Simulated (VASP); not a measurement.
# Ta3BN3 (Pm-3m) in VASP: a series of runs

The runs below take Ta3BN3 through relaxation of cell and atoms, single point, with PBE.

All numbers are computed with VASP 6.6.1; they aren't measurements. Logs are shortened: lines on timing, memory, paths and dates and some standing lists are left out, and cuts for length are marked.

## Step 1: The cell of the first run

The structure is cubic, space group Pm-3m (No. 221). The conventional cell has a = 4.529 Å, b = 4.529 Å, c = 4.529 Å, α = 90.00°, β = 90.00°, γ = 90.00°. Within 3.0 Å of Ta (site symmetry 4/mmm) lie 2 B at 2.26 Å and 4 N at 2.26 Å. Within 3.0 Å of B (site symmetry m-3m) lie 6 Ta at 2.26 Å. Within 3.0 Å of N (site symmetry 4/mmm) lie 4 Ta at 2.26 Å.

The cell was generated, and may not be a known phase.

## Step 2: Relaxation of cell and atoms, PBE

The input, INCAR:

```
SYSTEM = Ta3BN3
PREC     = Accurate       ! precision mode
ENCUT    = 600            ! plane-wave cutoff, eV
EDIFF    = 1E-7           ! SCF threshold, eV
ISMEAR   = 0              ! smearing method
SIGMA    = 0.15           ! smearing width, eV
LREAL    = .False.        ! projectors in reciprocal space
LASPH    = .True.         ! aspherical terms in the spheres
NELM     = 120            ! most SCF steps
ALGO     = Normal         ! electronic algorithm
ISIF     = 3              ! what is computed and relaxed
LWAVE    = .False.        ! write WAVECAR
LCHARG   = .False.        ! write CHGCAR
GGA      = PE             ! functional
IBRION   = 2              ! ionic algorithm
NSW      = 36             ! ionic steps
EDIFFG   = -0.08          ! ionic threshold
GGA_COMPAT= .False.      
NELMIN   = 4
```

The input, KPOINTS:

```
Automatic mesh
0
Gamma
  3 3 3
  0 0 0
```

The input, POSCAR:

```
Ta3BN3
1.0
    4.5291199800      0.0000000000      0.0000000000
    0.0000000000      4.5291199800      0.0000000000
    0.0000000000      0.0000000000      4.5291199800
Ta B N
3 1 3
Direct
    0.5000000000      0.5000000000      0.0000000000
    0.0000000000      0.5000000000      0.5000000000
    0.5000000000      0.0000000000      0.5000000000
    0.5000000000      0.5000000000      0.5000000000
    0.5000000000      0.0000000000      0.0000000000
    0.0000000000      0.5000000000      0.0000000000
    0.0000000000      0.0000000000      0.5000000000
```

Potentials or basis: VASP PAW PBE potentials, release 64 (Ta_pv, B, N).

Run with:

```bash
$ cat potpaw_PBE.64/Ta_pv/POTCAR potpaw_PBE.64/B/POTCAR potpaw_PBE.64/N/POTCAR > POTCAR
$ mpirun -np 1 vasp_std > vasp.out
```

OUTCAR:

```text
SYSTEM = Ta3BN3
   PREC = Accurate
   ENCUT = 600
   EDIFF = 1E-7
   ISMEAR = 0
   LREAL = .False.
   LASPH = .True.
   NELM = 120
   ISIF = 3
   GGA = PE
   IBRION = 2
   NSW = 36
   EDIFFG = -0.08
   NELMIN = 4

 ion  position               nearest neighbor table
   1  0.500  0.500  0.000-   4 2.26   5 2.26   6 2.26   4 2.26   5 2.26   6 2.26   3 3.20   3 3.20
                             3 3.20   2 3.20   3 3.20   2 3.20   2 3.20   2 3.20
   2  0.000  0.500  0.500-   4 2.26   6 2.26   7 2.26   6 2.26   7 2.26   4 2.26   3 3.20   3 3.20
                             1 3.20   1 3.20   3 3.20   1 3.20   1 3.20   3 3.20
   3  0.500  0.000  0.500-   4 2.26   5 2.26   7 2.26   5 2.26   4 2.26   7 2.26   2 3.20   1 3.20
                             2 3.20   1 3.20   1 3.20   2 3.20   1 3.20   2 3.20
   4  0.500  0.500  0.500-   1 2.26   2 2.26   3 2.26   1 2.26   3 2.26   2 2.26
   5  0.500  0.000  0.000-   1 2.26   3 2.26   3 2.26   1 2.26
   6  0.000  0.500  0.000-   1 2.26   2 2.26   2 2.26   1 2.26
   7  0.000  0.000  0.500-   2 2.26   3 2.26   2 2.26   3 2.26

  LATTYP: Found a simple cubic cell.
 ALAT       =     4.5291199800

  Lattice vectors:

 A1 = (   4.5291199800,   0.0000000000,   0.0000000000)
 A2 = (   0.0000000000,   4.5291199800,   0.0000000000)
 A3 = (   0.0000000000,   0.0000000000,   4.5291199800)

Analysis of symmetry for initial positions (statically):
=====================================================================
 Subroutine PRICEL returns:
 Original cell was already a primitive cell.

 Routine SETGRP: Setting up the symmetry group for a
 simple cubic supercell.

 Subroutine GETGRP returns: Found 48 space group operations
 (whereof 48 operations were pure point group operations)
 out of a pool of 48 trial point group operations.

The static configuration has the point symmetry O_h .

Analysis of symmetry for dynamics (positions and initial velocities):
=====================================================================
 Subroutine PRICEL returns:
 Original cell was already a primitive cell.

 Routine SETGRP: Setting up the symmetry group for a
 simple cubic supercell.

 Subroutine GETGRP returns: Found 48 space group operations
 (whereof 48 operations were pure point group operations)
 out of a pool of 48 trial point group operations.

The dynamic configuration has the point symmetry O_h .

 Subroutine INISYM returns: Found 48 space group operations
 (whereof 48 operations are pure point group operations),
 and found     1 'primitive' translations

----------------------------------------------------------------------------------------

                                     Primitive cell

  volume of cell :      92.9055

  direct lattice vectors                    reciprocal lattice vectors
     4.529119980  0.000000000  0.000000000     0.220793444  0.000000000  0.000000000
     0.000000000  4.529119980  0.000000000     0.000000000  0.220793444  0.000000000
     0.000000000  0.000000000  4.529119980     0.000000000  0.000000000  0.220793444

  length of vectors
     4.529119980  4.529119980  4.529119980     0.220793444  0.220793444  0.220793444

  position of ions in fractional coordinates (direct lattice)
     0.500000000  0.500000000  0.000000000
     0.000000000  0.500000000  0.500000000
     0.500000000  0.000000000  0.500000000
     0.500000000  0.500000000  0.500000000
     0.500000000  0.000000000  0.000000000
     0.000000000  0.500000000  0.000000000
     0.000000000  0.000000000  0.500000000

  ion indices of the primitive-cell ions
   primitive index   ion index
                 1           1
                 2           2
                 3           3
                 4           4
                 5           5
                 6           6
                 7           7

----------------------------------------------------------------------------------------

 KPOINTS: Automatic mesh

Automatic generation of k-mesh.
 Grid dimensions read from file:
 generate k-points for:    3    3    3

 Generating k-lattice:

  Cartesian coordinates                     Fractional coordinates (reciprocal lattice)
     0.073597815  0.000000000  0.000000000     0.333333333  0.000000000  0.000000000
     0.000000000  0.073597815  0.000000000     0.000000000  0.333333333  0.000000000
     0.000000000  0.000000000  0.073597815     0.000000000  0.000000000  0.333333333

  Length of vectors
     0.073597815  0.073597815  0.073597815

  Shift w.r.t. Gamma in fractional coordinates (k-lattice)
     0.000000000  0.000000000  0.000000000

 Subroutine IBZKPT returns following result:
 ===========================================

 Found      4 irreducible k-points:

 Following reciprocal coordinates:
            Coordinates               Weight
  0.000000  0.000000  0.000000      1.000000
  0.333333  0.000000  0.000000      6.000000
  0.333333  0.333333  0.000000     12.000000
  0.333333  0.333333  0.333333      8.000000
   k-points           NKPTS =      4   k-points in BZ     NKDIM =      4   number of bands    NBANDS=     30
   number of dos      NEDOS =    301   number of ions     NIONS =      7
   total plane-waves  NPLWV =  46656
   dimension x,y,z NGX =    36 NGY =   36 NGZ =   36
   dimension x,y,z NGXF=    72 NGYF=   72 NGZF=   72
   ions per type =               3   1   3
   NGX,Y,Z   is equivalent  to a cutoff of  13.21, 13.21, 13.21 a.u.
   NGXF,Y,Z  is equivalent  to a cutoff of  26.43, 26.43, 26.43 a.u.
 SYSTEM =  Ta3BN3
   PREC   = accura    normal or accurate (medium, high low for compatibility)
   ISTART =      0    job   : 0-new  1-cont  2-samecut
   ICHARG =      2    charge: 1-file 2-atom 10-const
   ISPIN  =      1    spin polarized calculation?
   LNONCOLLINEAR =      F non collinear calculations
   LSORBIT =      F    spin-orbit coupling
   LASPH  =      T    aspherical Exc in radial PAW
   ENCUT  =  600.0 eV  44.10 Ry    6.64 a.u.   9.05  9.05  9.05*2*pi/ulx,y,z
   NELM   =    120;   NELMIN=  4; NELMDL= -5     # of ELM steps
   EDIFF  = 0.1E-06   stopping-criterion for ELM
   LREAL  =      F    real-space projection
   EDIFFG = -.8E-01   stopping-criterion for IOM
   NSW    =     36    number of steps for IOM
   IBRION =      2    ionic relax: 0-MD 1-quasi-New 2-CG
   NFREE  =      1    steps in history (QN), initial steepest desc. (CG)
   ISIF   =      3    stress and relaxation
   ISYM   =      2    0-nonsym 1-usesym 2-fastsym
   POTIM  = 0.5000    time-step for ionic-motion
   TEBEG  =    0.0;   TEEND  =   0.0 temperature during run
   PSTRESS=    0.0 pullay stress
   NELECT =      51.0000    total number of electrons
   NUPDOWN=      -1.0000    fix difference up-down
   EMIN   =  10.00;   EMAX   =-10.00  energy-range for DOS
   EFERMI =   0.00;   METHOD = LEGACY
   ISMEAR =     0;   SIGMA  =   0.15  broadening in eV -4-tet -1-fermi 0-gaus
   EFERMI_NEDOS =   21; number of points for ismear=-14 and -15
   IALGO  =     38    algorithm
   IMIX   =      4    mixing-type and parameters
     AMIX     =   0.40;   BMIX     =  1.00
     AMIX_MAG =   1.60;   BMIX_MAG =  1.00
  volume/ion in A,a.u.               =      13.27        89.57
  Fermi-wavevector in a.u.,A,eV,Ry     =   1.340451  2.533086 24.447083  1.796810
  Thomas-Fermi vector in A             =   2.468763
   LORBIT       =      0    0 simple, 1 ext, 2 COOP (PROOUT), +10 PAW based schemes
   GGA     = PE    functional components
   LHFCALC =     F    Hartree Fock is set to
   AEXX    =    0.0000 exact exchange contribution
   IVDW    =     0    specifies the selected vdW correction
   LEPSILON=     F    determine dielectric tensor
   LRPA    =     F    only Hartree local field effects (RPA)
 conjugate gradient relaxation of ions
 non-spin polarized calculation
 Gauss-broadening in eV      SIGMA  =   0.15
  energy-cutoff  :      600.00
  volume of cell :       92.91
 maximum number of plane-waves:      3109
   NGX = 19   NGY = 19   NGZ = 19

--------------------------------------- Ionic step        1  -------------------------------------------

 number of electron      50.9999998 magnetization

 Free energy of the ion-electron system (eV)
  ---------------------------------------------------
  ext. energy  EPLUGINS =         0.00000000
  ---------------------------------------------------
  free energy    TOTEN  =       -72.02637433 eV

  energy without entropy =      -71.99058787  energy(sigma->0) =      -72.00848110

------------------------ aborting loop because EDIFF is reached ----------------------------------------

  FORCE on cell =-STRESS in cart. coord.  units (eV):
  Direction    XX          YY          ZZ          XY          YZ          ZX
  --------------------------------------------------------------------------------------
  -------------------------------------------------------------------------------------
  Total      -15.1910543    -15.1910543    -15.1910543     -0.0000000      0.0000000     -0.0000000
  in kB     -261.9732950   -261.9732950   -261.9732950     -0.0000000      0.0000000     -0.0000000
  external PRESSURE =    -261.9732950 kB  Pullay stress =       0.0000000 kB
[... 108 lines left out ...]
  energy  without entropy=      -72.9244004102  energy(sigma->0) =      -72.94227643

--------------------------------------- Ionic step        4  -------------------------------------------

 number of electron      50.9999998 magnetization

 Free energy of the ion-electron system (eV)
  ---------------------------------------------------
  ext. energy  EPLUGINS =         0.00000000
  ---------------------------------------------------
  free energy    TOTEN  =       -72.96466057 eV

  energy without entropy =      -72.92890880  energy(sigma->0) =      -72.94678468

 E-fermi :   5.9626     XC(G=0): -12.2080

 val. band max:        5.9287743293   @ k =   0.3333   0.3333   0.0000
 cond. band min:       6.4206901758   @ k =   0.0000   0.0000   0.0000
 fundamental gap:      0.4919158466
 Fermi energy:         5.9625705898

 k-point     1 :       0.0000    0.0000    0.0000
  band No.  band energies     occupation
      1     -29.5259      2.00000
      2     -29.5259      2.00000
      3     -29.5259      2.00000
      4     -29.1561      2.00000
      5     -29.1561      2.00000
      6     -29.1561      2.00000
[... 155 lines left out ...]
  FREE ENERGIE OF THE ION-ELECTRON SYSTEM (eV)
  ---------------------------------------------------
  free  energy   TOTEN  =       -72.9646605674 eV

  energy  without entropy=      -72.9289088011  energy(sigma->0) =      -72.94678468

 reached required accuracy - stopping structural energy minimisation
```

Wall time 100 s (1 thread of Intel Xeon 8481C, shared host); peak memory 0.22 GiB.

Results:

| Quantity | Value |
| --- | --- |
| Free energy | -72.9647 eV |
| Relaxed volume | 11.82 Å³/atom |
| Relaxed cell | a = 4.357 Å, b = 4.357 Å, c = 4.357 Å, α = 90.00°, β = 90.00°, γ = 90.00° |
| Space group after relaxing (to 0.1 Å) | Pm-3m (No. 221) |
| Energy gained by relaxing | 134.0 meV/atom |
| Ionic steps | 4 |
| Pressure after relaxing | -0.6 GPa |
| Band gap on the k mesh | zero (an odd number of electrons rules out a gap without spin polarisation) |

Step by step:
```tsv
step	energy change (eV)	largest force (eV/Å)	pressure (GPa)	volume (Å³)
1	0.0000	0.0000	-26.20	92.91
2	3.0389	0.0000	96.57	66.67
3	-0.9338	0.0000	-2.27	83.24
4	-0.9383	0.0000	-0.55	82.74
```

Final structure:
```xyz
7
Lattice="4.3575 0.0000 0.0000 0.0000 4.3575 0.0000 0.0000 0.0000 4.3575" Properties=species:S:1:pos:R:3 pbc="T T T"
Ta    2.1787    2.1787    0.0000
Ta    0.0000    2.1787    2.1787
Ta    2.1787    0.0000    2.1787
B     2.1787    2.1787    2.1787
N     2.1787    0.0000    0.0000
N     0.0000    2.1787    0.0000
N     0.0000    0.0000    2.1787
```

Levels at points of the mesh, in eV from the Fermi level:
```
           k point  band 21  band 22  band 23  band 24  band 25  band 26  band 27  band 28  band 29  band 30
(0.00, 0.00, 0.00)    -2.09    -2.09    -0.97    -0.97    -0.97     0.46     0.46     0.46     1.24     1.24
```

Caveat: the k points lie up to 0.48 Å⁻¹ apart in the final cell, too coarse for converged energies and pressures of a metal; spin-orbit coupling is left out, which moves the levels of the heavy elements; an odd number of electrons without spin polarisation forces a metal; a magnetic or distorted state may lie lower.

[end of part 1 of 2]

The gap in the log of VASP goes by the Fermi energy; the results here count the filled bands.